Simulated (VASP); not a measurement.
Input of a VASP 6.6.1 run:

The input INCAR:

```
SYSTEM = SnO
ALGO = Normal
EDIFF = 1E-7
ENCUT = 520
GGA = PS
ISIF = 2
ISMEAR = -1
LASPH = .True.
LCHARG = .False.
LREAL = .False.
LWAVE = .False.
NBANDS = 28
NELM = 60
PREC = Accurate
SIGMA = 0.05
```

Contents of KPOINTS:

```
k-points
0
Gamma
  7 7 6
  0 0 0
```

Contents of POSCAR:

```
SnO
1.0
    3.6118220516      0.0000000000      0.0000000000
    0.0000000000      3.6118220516      0.0000000000
    0.0000000000      0.0000000000      4.1239405346
Sn O
2 2
Direct
    0.5000000000      0.0000000000      0.7172497905
    0.0000000000      0.5000000000      0.2827502095
    0.0000000000      0.0000000000      0.0000000000
    0.5000000000      0.5000000000      0.0000000000
```

Potentials or basis: VASP PAW PBE potentials, release 64 (Sn_d, O).

Run with:

```console
$ cat potpaw_PBE.64/Sn_d/POTCAR potpaw_PBE.64/O/POTCAR > POTCAR
$ mpirun -np 1 vasp_std > vasp.out
```

Task: Predict the band gap on the k mesh.

Result: Zero (bands 20 and 21 overlap by 1.38 eV).

Task: Estimate the largest force.

Result: 0.104 eV/Å.

Stress tensor (GPa, compression positive):
```
20.46  0.00  0.00
 0.00 20.46  0.00
 0.00  0.00 20.56
```

Caveat: the cell stands under pressure; the PAW data sets were made with another functional, which shifts forces and pressure a little; spin-orbit coupling is left out, which moves the levels of the heavy elements.

The PBEsol single point behind this (4 atoms in its input) took 31 s on one MPI rank of Intel Xeon 6975P-C (Granite Rapids). The host was shared with other jobs, which can slow a run.
